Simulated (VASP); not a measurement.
# FeGe (P6/mmm) in VASP: a series of runs, part 2 of 3

VASP 6.6.1. The steps go on from the part before.

## 3. Relaxation of shape and atoms at fixed volume, PBE (13.81 Å³/atom)

This run uses another cell than the first one, of 13.81 Å³/atom.

Contents of INCAR:

```
ALGO = Normal
EDIFF = 1E-7
EDIFFG = -0.01
ENCUT = 600
GGA = PE
IBRION = 2
ISIF = 4
ISMEAR = 0
LASPH = True
LCHARG = False
LREAL = False
LWAVE = False
NELM = 60
NSW = 60
PREC = Accurate
SIGMA = 0.05
```

Contents of KPOINTS:

```
k-points
0
Gamma
  10 10 10
```

Contents of POSCAR:

```
FeGe
1.0
    4.9603830343      0.0000000000      0.0000000000
   -2.4801915171      4.2958177202      0.0000000000
    0.0000000000      0.0000000000      3.8895623351
Fe Ge
3 3
Direct
    0.5000000000      0.0000000000      0.0000000000
    0.5000000000      0.5000000000      0.0000000000
    0.0000000000      0.5000000000      0.0000000000
    0.0000000000      0.0000000000      0.0000000000
    0.3333333333      0.6666666667      0.5000000000
    0.6666666667      0.3333333333      0.5000000000
```

Potentials or basis: VASP PAW PBE potentials, release 64 (Fe, Ge_d).

The run is started by

```
$ cat potpaw_PBE.64/Fe/POTCAR potpaw_PBE.64/Ge_d/POTCAR > POTCAR
$ mpirun -np 1 vasp_std > vasp.out
```

OUTCAR:

```text
EDIFF = 1E-7
   EDIFFG = -0.01
   ENCUT = 600
   GGA = PE
   IBRION = 2
   ISIF = 4
   ISMEAR = 0
   LASPH = True
   LREAL = False
   NELM = 60
   NSW = 60
   PREC = Accurate

 ion  position               nearest neighbor table
   1  0.500  0.000  0.000-   5 2.42   6 2.42   5 2.42   6 2.42   2 2.48   2 2.48   4 2.48   4 2.48
                             3 2.48   3 2.48
   2  0.500  0.500  0.000-   5 2.42   6 2.42   5 2.42   6 2.42   1 2.48   1 2.48   3 2.48   3 2.48
                             4 2.48   4 2.48
   3  0.000  0.500  0.000-   5 2.42   6 2.42   5 2.42   6 2.42   4 2.48   4 2.48   2 2.48   2 2.48
                             1 2.48   1 2.48
   4  0.000  0.000  0.000-   3 2.48   3 2.48   1 2.48   1 2.48   2 2.48   2 2.48
   5  0.333  0.667  0.500-   1 2.42   1 2.42   3 2.42   3 2.42   2 2.42   2 2.42   6 2.86   6 2.86
                             6 2.86
   6  0.667  0.333  0.500-   1 2.42   1 2.42   3 2.42   3 2.42   2 2.42   2 2.42   5 2.86   5 2.86
                             5 2.86

  LATTYP: Found a hexagonal cell.
 ALAT       =     4.9603830343
 C/A-ratio  =     0.7841254008

  Lattice vectors:

 A1 = (   4.9603830343,   0.0000000000,   0.0000000000)
 A2 = (  -2.4801915171,   4.2958177202,   0.0000000000)
 A3 = (   0.0000000000,   0.0000000000,   3.8895623351)

Analysis of symmetry for initial positions (statically):
=====================================================================
 Subroutine PRICEL returns:
 Original cell was already a primitive cell.

 Routine SETGRP: Setting up the symmetry group for a
 hexagonal supercell.

 Subroutine GETGRP returns: Found 24 space group operations
 (whereof 24 operations were pure point group operations)
 out of a pool of 24 trial point group operations.

The static configuration has the point symmetry D_6h.

Analysis of symmetry for dynamics (positions and initial velocities):
=====================================================================
 Subroutine PRICEL returns:
 Original cell was already a primitive cell.

 Routine SETGRP: Setting up the symmetry group for a
 hexagonal supercell.

 Subroutine GETGRP returns: Found 24 space group operations
 (whereof 24 operations were pure point group operations)
 out of a pool of 24 trial point group operations.

The dynamic configuration has the point symmetry D_6h.

 Subroutine INISYM returns: Found 24 space group operations
 (whereof 24 operations are pure point group operations),
 and found     1 'primitive' translations

----------------------------------------------------------------------------------------

                                     Primitive cell

  volume of cell :      82.8823

  direct lattice vectors                    reciprocal lattice vectors
     4.960383034  0.000000000  0.000000000     0.201597335  0.116392276  0.000000000
    -2.480191517  4.295817720  0.000000000     0.000000000  0.232784551  0.000000000
     0.000000000  0.000000000  3.889562335     0.000000000  0.000000000  0.257098335

  length of vectors
     4.960383034  4.960383034  3.889562335     0.232784551  0.232784551  0.257098335

  position of ions in fractional coordinates (direct lattice)
     0.500000000  0.000000000  0.000000000
     0.500000000  0.500000000  0.000000000
     0.000000000  0.500000000  0.000000000
     0.000000000  0.000000000  0.000000000
     0.333333333  0.666666667  0.500000000
     0.666666667  0.333333333  0.500000000

  ion indices of the primitive-cell ions
[... 60 lines left out ...]
 [... further k-points ...]
   k-points           NKPTS =     84   k-points in BZ     NKDIM =     84   number of bands    NBANDS=     39
   number of dos      NEDOS =    301   number of ions     NIONS =      6
   total plane-waves  NPLWV =  51200
   dimension x,y,z NGX =    40 NGY =   40 NGZ =   32
   dimension x,y,z NGXF=    80 NGYF=   80 NGZF=   64
   ions per type =               3   3
   NGX,Y,Z   is equivalent  to a cutoff of  13.41, 13.41, 13.68 a.u.
   NGXF,Y,Z  is equivalent  to a cutoff of  26.81, 26.81, 27.35 a.u.
 SYSTEM =  unknown system
   PREC   = accura    normal or accurate (medium, high low for compatibility)
   ISTART =      0    job   : 0-new  1-cont  2-samecut
   ICHARG =      2    charge: 1-file 2-atom 10-const
   ISPIN  =      1    spin polarized calculation?
   LNONCOLLINEAR =      F non collinear calculations
   LSORBIT =      F    spin-orbit coupling
   LASPH  =      T    aspherical Exc in radial PAW
   ENCUT  =  600.0 eV  44.10 Ry    6.64 a.u.   9.91  9.91  7.77*2*pi/ulx,y,z
   NELM   =     60;   NELMIN=  2; NELMDL= -5     # of ELM steps
   EDIFF  = 0.1E-06   stopping-criterion for ELM
   LREAL  =      F    real-space projection
   EDIFFG = -.1E-01   stopping-criterion for IOM
   NSW    =     60    number of steps for IOM
   IBRION =      2    ionic relax: 0-MD 1-quasi-New 2-CG
   NFREE  =      1    steps in history (QN), initial steepest desc. (CG)
   ISIF   =      4    stress and relaxation
   ISYM   =      2    0-nonsym 1-usesym 2-fastsym
   POTIM  = 0.5000    time-step for ionic-motion
   TEBEG  =    0.0;   TEEND  =   0.0 temperature during run
   PSTRESS=    0.0 pullay stress
   NELECT =      66.0000    total number of electrons
   NUPDOWN=      -1.0000    fix difference up-down
   EMIN   =  10.00;   EMAX   =-10.00  energy-range for DOS
   EFERMI =   0.00;   METHOD = LEGACY
   ISMEAR =     0;   SIGMA  =   0.05  broadening in eV -4-tet -1-fermi 0-gaus
   EFERMI_NEDOS =   21; number of points for ismear=-14 and -15
   IALGO  =     38    algorithm
   IMIX   =      4    mixing-type and parameters
     AMIX     =   0.40;   BMIX     =  1.00
     AMIX_MAG =   1.60;   BMIX_MAG =  1.00
  volume/ion in A,a.u.               =      13.81        93.22
  Fermi-wavevector in a.u.,A,eV,Ry     =   1.517407  2.867484 31.327759  2.302525
  Thomas-Fermi vector in A             =   2.626667
   LORBIT       =      0    0 simple, 1 ext, 2 COOP (PROOUT), +10 PAW based schemes
   GGA     = PE    functional components
   LHFCALC =     F    Hartree Fock is set to
   AEXX    =    0.0000 exact exchange contribution
   IVDW    =     0    specifies the selected vdW correction
   LEPSILON=     F    determine dielectric tensor
   LRPA    =     F    only Hartree local field effects (RPA)
 conjugate gradient relaxation of ions
 non-spin polarized calculation
 Gauss-broadening in eV      SIGMA  =   0.05
  energy-cutoff  :      600.00
  volume of cell :       82.88
 maximum number of plane-waves:      2786
 NGX is ok and might be reduce to    40
   NGX = 19   NGY = 19   NGZ = 15

 number of electron      66.0000004 magnetization

 Free energy of the ion-electron system (eV)
  ---------------------------------------------------
  ext. energy  EPLUGINS =         0.00000000
  ---------------------------------------------------
  free energy    TOTEN  =       -38.36379895 eV

  energy without entropy =      -38.34413988  energy(sigma->0) =      -38.35396941

 E-fermi :   7.1176     XC(G=0): -12.3093

 val. band max:        7.1160176480   @ k =   0.0000   0.0000   0.1000
 cond. band min:       7.1180448881   @ k =   0.3000   0.1000   0.1000
 fundamental gap:      0.0020272401
 Fermi energy:         7.1176138592

 k-point     1 :       0.0000    0.0000    0.0000
  band No.  band energies     occupation
      1     -17.6698      2.00000
      2     -17.5870      2.00000
      3     -17.5870      2.00000
      4     -17.4377      2.00000
      5     -17.4377      2.00000
      6     -17.3737      2.00000
[... 997 lines left out ...]
     38      10.1673      0.00000
     39      10.3618      0.00000

 [... further k-points ...]

------------------------ aborting loop because EDIFF is reached ----------------------------------------

  FORCE on cell =-STRESS in cart. coord.  units (eV):
  Direction    XX          YY          ZZ          XY          YZ          ZX
  --------------------------------------------------------------------------------------
  -------------------------------------------------------------------------------------
  Total        1.8798194      1.8798194      1.8375830      0.0000000     -0.0000000      0.0000000
  in kB       36.3383260     36.3383260     35.5218649      0.0000000     -0.0000000      0.0000000
  external PRESSURE =      36.0661723 kB  Pullay stress =       0.0000000 kB

 VOLUME and BASIS-vectors are now :
 -----------------------------------------------------------------------------
  energy-cutoff  :      600.00
  volume of cell :       82.88
      direct lattice vectors                 reciprocal lattice vectors
     4.960383034  0.000000000  0.000000000     0.201597335  0.116392276  0.000000000
    -2.480191517  4.295817720  0.000000000     0.000000000  0.232784551  0.000000000
     0.000000000  0.000000000  3.889562335     0.000000000  0.000000000  0.257098335

 POSITION                                       TOTAL-FORCE (eV/Angst)
 -----------------------------------------------------------------------------------
      2.48019      0.00000      0.00000        -0.000000      0.000000     -0.000000
      1.24010      2.14791      0.00000        -0.000000      0.000000     -0.000000
     -1.24010      2.14791      0.00000        -0.000000      0.000000     -0.000000
      0.00000      0.00000      0.00000        -0.000000      0.000000     -0.000000
     -0.00000      2.86388      1.94478        -0.000000      0.000000      0.000000
      2.48019      1.43194      1.94478         0.000000     -0.000000     -0.000000
 -----------------------------------------------------------------------------------
    total drift:                               -0.000000      0.000000     -0.000000

  FREE ENERGIE OF THE ION-ELECTRON SYSTEM (eV)
  ---------------------------------------------------
  free  energy   TOTEN  =       -38.3637989475 eV

  energy  without entropy=      -38.3441398804  energy(sigma->0) =      -38.35396941

 reached required accuracy - stopping structural energy minimisation
```

Run time: 7.9 min. Hardware: 1 thread of Intel Xeon Platinum 8375C at 2.90GHz (Ice Lake), shared host; peak memory 0.4 GiB.

What came out:

| Property | Result |
| --- | --- |
| Free energy | -38.3638 eV |
| Pressure after relaxing | 3.6 GPa |
| Band gap on the k mesh | zero (bands 33 and 34 overlap by 0.53 eV) |

Final structure:
```yaml
crystal:
  lattice:
    - [4.96038, 0.00000, 0.00000]
    - [-2.48019, 4.29582, 0.00000]
    - [0.00000, 0.00000, 3.88956]
  atoms:
    - { symbol: Fe, position: [0.50000, 0.00000, 0.00000] }
    - { symbol: Fe, position: [0.50000, 0.50000, 0.00000] }
    - { symbol: Fe, position: [0.00000, 0.50000, 0.00000] }
    - { symbol: Ge, position: [0.00000, 0.00000, 0.00000] }
    - { symbol: Ge, position: [0.33333, 0.66667, 0.50000] }
    - { symbol: Ge, position: [0.66667, 0.33333, 0.50000] }
```

Caveat: the run has no spin polarisation.

(Part 2 of 3 ends here.)
